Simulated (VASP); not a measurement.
# AlGaAs2 (P-4m2) in VASP: further runs

Aim: see how the results for AlGaAs2 move with the level of theory and the settings. Levels: PBE, LDA. Tasks: single point.

Program: VASP 6.6.1. These are calculated values, not measurements. Logs are shortened: lines on timing, memory, paths and dates and some standing lists are left out, and cuts for length are marked.

### 1 The cell of the first run

Symmetry: P-4m2, No. 115, tetragonal system. Conventional cell: a = 4.016 Å, b = 4.016 Å, c = 5.662 Å, α = 90.00°, β = 90.00°, γ = 90.00°. Al (site symmetry -4m2) has 4 As at 2.45 Å within 3.2 Å. As (site symmetry 2mm) has 2 Al at 2.45 Å and 2 Ga at 2.46 Å within 3.2 Å. Within 3.2 Å of Ga (site symmetry -4m2) lie 4 As at 2.46 Å.

### 2 Single point, PBE

INCAR reads:

```
ALGO     = Normal         # electronic algorithm
EDIFF    = 1E-6           # SCF threshold, eV
ENCUT    = 500            # plane-wave cutoff, eV
GGA      = PE             # functional
GGA_COMPAT= F            
ISIF     = 2              # what is computed and relaxed
ISMEAR   = 0              # smearing method
LASPH    = T              # aspherical terms in the spheres
LCHARG   = F              # write CHGCAR
LREAL    = F              # projectors in reciprocal space
LWAVE    = F              # write WAVECAR
NBANDS   = 21             # bands
NELM     = 120            # most SCF steps
PREC     = Accurate       # precision mode
SIGMA    = 0.01           # smearing width, eV
```

KPOINTS reads:

```
k-points
0
Gamma
  2 2 2
```

POSCAR reads:

```
AlGaAs2
1.0
    4.0155116269      0.0000000000      0.0000000000
    0.0000000000      4.0155116269      0.0000000000
    0.0000000000      0.0000000000      5.6623033954
Al As Ga
1 2 1
Direct
    0.0000000000      0.0000000000      0.0000000000
    0.0000000000      0.5000000000      0.2492713590
    0.5000000000      0.0000000000      0.7507286410
    0.5000000000      0.5000000000      0.5000000000
```

Potentials or basis: VASP PAW PBE potentials, release 64 (Al, As, Ga_d).

Command:

```console
$ cat potpaw_PBE.64/Al/POTCAR potpaw_PBE.64/As/POTCAR potpaw_PBE.64/Ga_d/POTCAR > POTCAR
$ mpirun -np 1 vasp_std > vasp.out
```

OUTCAR:

```text
EDIFF = 1E-6
   ENCUT = 500
   GGA = PE
   ISIF = 2
   ISMEAR = 0
   LASPH = T
   LREAL = F
   NELM = 120
   PREC = Accurate

 ion  position               nearest neighbor table
   1  0.000  0.000  0.000-   2 2.45   3 2.45   2 2.45   3 2.45
   2  0.000  0.500  0.249-   1 2.45   1 2.45   4 2.46   4 2.46
   3  0.500  0.000  0.751-   1 2.45   1 2.45   4 2.46   4 2.46
   4  0.500  0.500  0.500-   2 2.46   3 2.46   3 2.46   2 2.46

  LATTYP: Found a simple tetragonal cell.
 ALAT       =     4.0155116269
 C/A-ratio  =     1.4101075832

  Lattice vectors:

 A1 = (   4.0155116269,   0.0000000000,   0.0000000000)
 A2 = (   0.0000000000,   4.0155116269,   0.0000000000)
 A3 = (   0.0000000000,   0.0000000000,   5.6623033954)

Analysis of symmetry for initial positions (statically):
=====================================================================
 Subroutine PRICEL returns:
 Original cell was already a primitive cell.

 Routine SETGRP: Setting up the symmetry group for a
 simple tetragonal supercell.

 Subroutine GETGRP returns: Found  8 space group operations
 (whereof  8 operations were pure point group operations)
 out of a pool of 16 trial point group operations.

The static configuration has the point symmetry D_2d.

Analysis of symmetry for dynamics (positions and initial velocities):
=====================================================================
 Subroutine PRICEL returns:
 Original cell was already a primitive cell.

 Routine SETGRP: Setting up the symmetry group for a
 simple tetragonal supercell.

 Subroutine GETGRP returns: Found  8 space group operations
 (whereof  8 operations were pure point group operations)
 out of a pool of 16 trial point group operations.

The dynamic configuration has the point symmetry D_2d.

 Subroutine INISYM returns: Found  8 space group operations
 (whereof  8 operations are pure point group operations),
 and found     1 'primitive' translations

----------------------------------------------------------------------------------------

                                     Primitive cell

  volume of cell :      91.3009

  direct lattice vectors                    reciprocal lattice vectors
     4.015511627  0.000000000  0.000000000     0.249034268  0.000000000  0.000000000
     0.000000000  4.015511627  0.000000000     0.000000000  0.249034268  0.000000000
     0.000000000  0.000000000  5.662303395     0.000000000  0.000000000  0.176606573

  length of vectors
     4.015511627  4.015511627  5.662303395     0.249034268  0.249034268  0.176606573

  position of ions in fractional coordinates (direct lattice)
     0.000000000  0.000000000  0.000000000
     0.000000000  0.500000000  0.249271359
     0.500000000  0.000000000  0.750728641
     0.500000000  0.500000000  0.500000000

  ion indices of the primitive-cell ions
   primitive index   ion index
                 1           1
                 2           2
                 3           3
                 4           4

----------------------------------------------------------------------------------------

 KPOINTS: k-points

Automatic generation of k-mesh.
 Grid dimensions read from file:
 generate k-points for:    2    2    2

 Generating k-lattice:

  Cartesian coordinates                     Fractional coordinates (reciprocal lattice)
     0.124517134  0.000000000  0.000000000     0.500000000  0.000000000  0.000000000
     0.000000000  0.124517134  0.000000000     0.000000000  0.500000000  0.000000000
     0.000000000  0.000000000  0.088303287     0.000000000  0.000000000  0.500000000

  Length of vectors
     0.124517134  0.124517134  0.088303287

  Shift w.r.t. Gamma in fractional coordinates (k-lattice)
     0.000000000  0.000000000  0.000000000

 Subroutine IBZKPT returns following result:
 ===========================================

 Found      6 irreducible k-points:

 Following reciprocal coordinates:
            Coordinates               Weight
  0.000000  0.000000  0.000000      1.000000
  0.500000  0.000000  0.000000      2.000000
  0.500000  0.500000  0.000000      1.000000
  0.000000  0.000000  0.500000      1.000000
  0.500000  0.000000  0.500000      2.000000
  0.500000  0.500000  0.500000      1.000000
   k-points           NKPTS =      6   k-points in BZ     NKDIM =      6   number of bands    NBANDS=     21
   number of dos      NEDOS =    301   number of ions     NIONS =      4
   total plane-waves  NPLWV =  37800
   dimension x,y,z NGX =    30 NGY =   30 NGZ =   42
   dimension x,y,z NGXF=    60 NGYF=   60 NGZF=   84
   ions per type =               1   2   1
   NGX,Y,Z   is equivalent  to a cutoff of  12.42, 12.42, 12.33 a.u.
   NGXF,Y,Z  is equivalent  to a cutoff of  24.84, 24.84, 24.66 a.u.
 SYSTEM =  unknown system
   PREC   = accura    normal or accurate (medium, high low for compatibility)
   ISTART =      0    job   : 0-new  1-cont  2-samecut
   ICHARG =      2    charge: 1-file 2-atom 10-const
   ISPIN  =      1    spin polarized calculation?
   LNONCOLLINEAR =      F non collinear calculations
   LSORBIT =      F    spin-orbit coupling
   LASPH  =      T    aspherical Exc in radial PAW
   ENCUT  =  500.0 eV  36.75 Ry    6.06 a.u.   7.32  7.32 10.32*2*pi/ulx,y,z
   NELM   =    120;   NELMIN=  2; NELMDL= -5     # of ELM steps
   EDIFF  = 0.1E-05   stopping-criterion for ELM
   LREAL  =      F    real-space projection
   EDIFFG = 0.1E-04   stopping-criterion for IOM
   NSW    =      0    number of steps for IOM
   IBRION =     -1    ionic relax: 0-MD 1-quasi-New 2-CG
   NFREE  =      0    steps in history (QN), initial steepest desc. (CG)
   ISIF   =      2    stress and relaxation
   ISYM   =      2    0-nonsym 1-usesym 2-fastsym
   POTIM  = 0.5000    time-step for ionic-motion
   TEBEG  =    0.0;   TEEND  =   0.0 temperature during run
   PSTRESS=    0.0 pullay stress
   NELECT =      26.0000    total number of electrons
   NUPDOWN=      -1.0000    fix difference up-down
   EMIN   =  10.00;   EMAX   =-10.00  energy-range for DOS
   EFERMI =   0.00;   METHOD = LEGACY
   ISMEAR =     0;   SIGMA  =   0.01  broadening in eV -4-tet -1-fermi 0-gaus
   EFERMI_NEDOS =   21; number of points for ismear=-14 and -15
   IALGO  =     38    algorithm
   IMIX   =      4    mixing-type and parameters
     AMIX     =   0.40;   BMIX     =  1.00
     AMIX_MAG =   1.60;   BMIX_MAG =  1.00
  volume/ion in A,a.u.               =      22.83       154.03
  Fermi-wavevector in a.u.,A,eV,Ry     =   1.077063  2.035353 15.783629  1.160064
  Thomas-Fermi vector in A             =   2.212964
   LORBIT       =      0    0 simple, 1 ext, 2 COOP (PROOUT), +10 PAW based schemes
   GGA     = PE    functional components
   LHFCALC =     F    Hartree Fock is set to
   AEXX    =    0.0000 exact exchange contribution
   IVDW    =     0    specifies the selected vdW correction
   LEPSILON=     F    determine dielectric tensor
   LRPA    =     F    only Hartree local field effects (RPA)
 non-spin polarized calculation
 Gauss-broadening in eV      SIGMA  =   0.01
  energy-cutoff  :      500.00
  volume of cell :       91.30
 maximum number of plane-waves:      2348
 NGX is ok and might be reduce to    30
   NGX = 15   NGY = 15   NGZ = 21

 number of electron      26.0000009 magnetization

 Free energy of the ion-electron system (eV)
  ---------------------------------------------------
  ext. energy  EPLUGINS =         0.00000000
  ---------------------------------------------------
  free energy    TOTEN  =       -15.98484240 eV

  energy without entropy =      -15.98484240  energy(sigma->0) =      -15.98484240

 E-fermi :   4.0347     XC(G=0):  -9.2010

 val. band max:        3.9744286350   @ k =   0.0000   0.0000   0.0000
 cond. band min:       4.9921557847   @ k =   0.5000   0.0000   0.5000
 fundamental gap:      1.0177271497
 Fermi energy:         4.0346878924

 k-point     1 :       0.0000    0.0000    0.0000
  band No.  band energies     occupation
      1     -10.8154      2.00000
      2     -10.7737      2.00000
      3     -10.7737      2.00000
      4     -10.7495      2.00000
      5     -10.6840      2.00000
      6      -8.2753      2.00000
      7      -6.0152      2.00000
      8      -2.1910      2.00000
      9       1.5265      2.00000
     10       1.5265      2.00000
     11       3.9280      2.00000
     12       3.9744      2.00000
     13       3.9744      2.00000
     14       5.0040      0.00000
     15       5.4072      0.00000
     16       6.0684      0.00000
     17       7.8707      0.00000
     18       7.8707      0.00000
     19       7.8809      0.00000
     20      12.0853      0.00000
     21      13.2665      0.00000

 k-point     2 :       0.5000    0.0000    0.0000
  band No.  band energies     occupation
      1     -10.8291      2.00000
      2     -10.7780      2.00000
      3     -10.7719      2.00000
      4     -10.7362      2.00000
      5     -10.6928      2.00000
      6      -6.8855      2.00000
      7      -6.6709      2.00000
      8      -1.5360      2.00000
      9      -0.7428      2.00000
     10       0.8436      2.00000
     11       0.8550      2.00000
     12       2.8709      2.00000
     13       2.9214      2.00000
     14       6.8153      0.00000
     15       7.0777      0.00000
     16       9.5542      0.00000
     17       9.5820      0.00000
     18       9.6725      0.00000
     19       9.7214      0.00000
     20       9.8079      0.00000
     21      10.1018      0.00000

 k-point     3 :       0.5000    0.5000    0.0000
  band No.  band energies     occupation
      1     -10.8232      2.00000
      2     -10.8232      2.00000
      3     -10.7348      2.00000
      4     -10.7199      2.00000
      5     -10.7047      2.00000
      6      -6.0270      2.00000
      7      -6.0270      2.00000
      8      -2.6835      2.00000
      9      -1.6780      2.00000
     10       1.5344      2.00000
     11       1.5344      2.00000
     12       1.5525      2.00000
     13       1.5620      2.00000
     14       5.3586      0.00000
     15       5.3586      0.00000
     16       5.4336      0.00000
     17       6.3467      0.00000
     18      13.9682      0.00000
     19      14.1427      0.00000
     20      14.1427      0.00000
     21      14.2174      0.00000

 k-point     4 :       0.0000    0.0000    0.5000
  band No.  band energies     occupation
      1     -10.8192      2.00000
      2     -10.7741      2.00000
      3     -10.7741      2.00000
      4     -10.7484      2.00000
      5     -10.6840      2.00000
      6      -7.5730      2.00000
      7      -7.2541      2.00000
      8      -0.0895      2.00000
      9       0.7151      2.00000
     10       2.3359      2.00000
     11       2.3359      2.00000
     12       2.5487      2.00000
     13       2.5487      2.00000
     14       5.9340      0.00000
     15       6.3510      0.00000
     16       7.4047      0.00000
     17       7.4945      0.00000
     18      10.3396      0.00000
     19      10.3396      0.00000
     20      10.8634      0.00000
     21      10.8634      0.00000

 k-point     5 :       0.5000    0.0000    0.5000
  band No.  band energies     occupation
      1     -10.8323      2.00000
      2     -10.7784      2.00000
      3     -10.7722      2.00000
      4     -10.7348      2.00000
      5     -10.6928      2.00000
      6      -6.7855      2.00000
      7      -6.5658      2.00000
      8      -2.4444      2.00000
      9      -1.8531      2.00000
     10       2.9300      2.00000
     11       2.9465      2.00000
     12       3.0256      2.00000
     13       3.0382      2.00000
     14       4.9922      0.00000
     15       5.9478      0.00000
     16       8.3779      0.00000
     17       8.3821      0.00000
     18       8.6336      0.00000
     19       8.7150      0.00000
     20      11.6109      0.00000
     21      11.7248      0.00000

 k-point     6 :       0.5000    0.5000    0.5000
  band No.  band energies     occupation
      1     -10.8250      2.00000
      2     -10.8250      2.00000
      3     -10.7339      2.00000
      4     -10.7200      2.00000
      5     -10.7044      2.00000
      6      -5.9827      2.00000
      7      -5.9827      2.00000
      8      -2.4669      2.00000
      9      -1.3969      2.00000
     10       0.5549      2.00000
     11       0.6997      2.00000
     12       0.8691      2.00000
     13       0.8691      2.00000
     14       8.4238      0.00000
     15       8.4238      0.00000
     16       8.7618      0.00000
     17       9.3441      0.00000
     18       9.4816      0.00000
     19       9.4816      0.00000
     20       9.6929      0.00000
     21      10.2370      0.00000

------------------------ aborting loop because EDIFF is reached ----------------------------------------

  FORCE on cell =-STRESS in cart. coord.  units (eV):
  Direction    XX          YY          ZZ          XY          YZ          ZX
  --------------------------------------------------------------------------------------
  -------------------------------------------------------------------------------------
  Total        3.7976637      3.7976637     -0.0951253      0.0000000     -0.0000000      0.0000000
  in kB       66.6426367     66.6426367     -1.6692901      0.0000000     -0.0000000      0.0000000
  external PRESSURE =      43.8719945 kB  Pullay stress =       0.0000000 kB

 VOLUME and BASIS-vectors are now :
 -----------------------------------------------------------------------------
  energy-cutoff  :      500.00
  volume of cell :       91.30
      direct lattice vectors                 reciprocal lattice vectors
     4.015511627  0.000000000  0.000000000     0.249034268  0.000000000  0.000000000
     0.000000000  4.015511627  0.000000000     0.000000000  0.249034268  0.000000000
     0.000000000  0.000000000  5.662303395     0.000000000  0.000000000  0.176606573

 POSITION                                       TOTAL-FORCE (eV/Angst)
 -----------------------------------------------------------------------------------
      0.00000      0.00000      0.00000         0.000000      0.000000      0.000000
      0.00000      2.00776      1.41145         0.000000      0.000000     -0.272513
      2.00776      0.00000      4.25085         0.000000     -0.000000      0.272513
      2.00776      2.00776      2.83115         0.000000      0.000000      0.000000
 -----------------------------------------------------------------------------------
    total drift:                                0.000000      0.000000      0.000000

  FREE ENERGIE OF THE ION-ELECTRON SYSTEM (eV)
  ---------------------------------------------------
  free  energy   TOTEN  =       -15.9848423983 eV

  energy  without entropy=      -15.9848423983  energy(sigma->0) =      -15.98484240
```

It took 18 s on 1 thread of Intel Xeon 8481C, shared host; peak memory 0.19 GiB.

Results:

```yaml
Free_energy: -15.9848 eV
Pressure: 4.4 GPa
Largest_force: 0.273 eV/Å
Band_gap_on_the_k_mesh: 1.02 eV (least direct gap 1.03 eV)
```

Forces on the atoms (eV/Å):
```
Al   0.000  0.000  0.000
As   0.000  0.000 -0.273
As   0.000  0.000  0.273
Ga   0.000  0.000  0.000
```

Stress tensor (GPa, compression positive):
```
 6.66  0.00  0.00
 0.00  6.66  0.00
 0.00  0.00 -0.17
```

Caveat: the k points lie up to 0.78 Å⁻¹ apart.

### 3 Single point, LDA

INCAR reads:

```
  PREC = Accurate
  ENCUT = 500
  EDIFF = 1E-6
  ISMEAR = 0
  SIGMA = 0.01
  LREAL = F
  LASPH = T
  NELM = 120
  ALGO = Normal
  ISIF = 2
  LWAVE = F
  LCHARG = F
  GGA = CA
  NBANDS = 21
  GGA_COMPAT = F
```

KPOINTS reads:

```
Automatic mesh
0
Gamma
  4 4 2
```

POSCAR is that of step 2.

Potentials or basis: VASP PAW LDA potentials, release 64 (Al, As, Ga_d).

Command:

```console
$ cat potpaw_LDA.64/Al/POTCAR potpaw_LDA.64/As/POTCAR potpaw_LDA.64/Ga_d/POTCAR > POTCAR
$ mpirun -np 1 vasp_std > vasp.out
```

Run time: 42 s. Hardware: 1 thread of Intel Xeon (Emerald Rapids), shared host; peak memory 0.17 GiB.

The run converged. Its results:

| Item | Value |
| --- | --- |
| Free energy | -20.0064 eV |
| Pressure | -1.8 GPa |
| Largest force | 0.037 eV/Å |
| Band gap on the k mesh | 0.90 eV |

Forces on the atoms (eV/Å):
```
Al   0.000  0.000  0.000
As   0.000  0.000  0.037
As   0.000  0.000 -0.037
Ga   0.000  0.000  0.000
```

Stress tensor (GPa, compression positive):
```
-1.43  0.00  0.00
 0.00 -1.43  0.00
 0.00  0.00 -2.50
```

Levels at points of the mesh, in eV from the valence-band top:
```csv
k point,band 10,band 11,band 12,band 13,band 14,band 15,band 16,band 17
"(0.00, 0.00, 0.00)",-2.42,-0.04,0.00,0.00,0.90,1.40,2.02,3.93
"(0.50, 0.00, 0.00)",-3.11,-3.11,-1.08,-1.04,2.80,3.08,5.50,5.64
"(0.50, 0.50, 0.00)",-2.42,-2.41,-2.41,-2.38,1.35,1.35,1.39,2.35
"(0.00, 0.00, 0.50)",-1.61,-1.61,-1.41,-1.41,1.94,2.33,3.38,3.45
"(0.50, 0.00, 0.50)",-1.02,-1.00,-0.94,-0.93,0.94,1.90,4.43,4.44
"(0.50, 0.50, 0.50)",-3.44,-3.25,-3.08,-3.08,4.41,4.41,4.72,5.35
```

Caveat: the k points lie up to 0.55 Å⁻¹ apart.
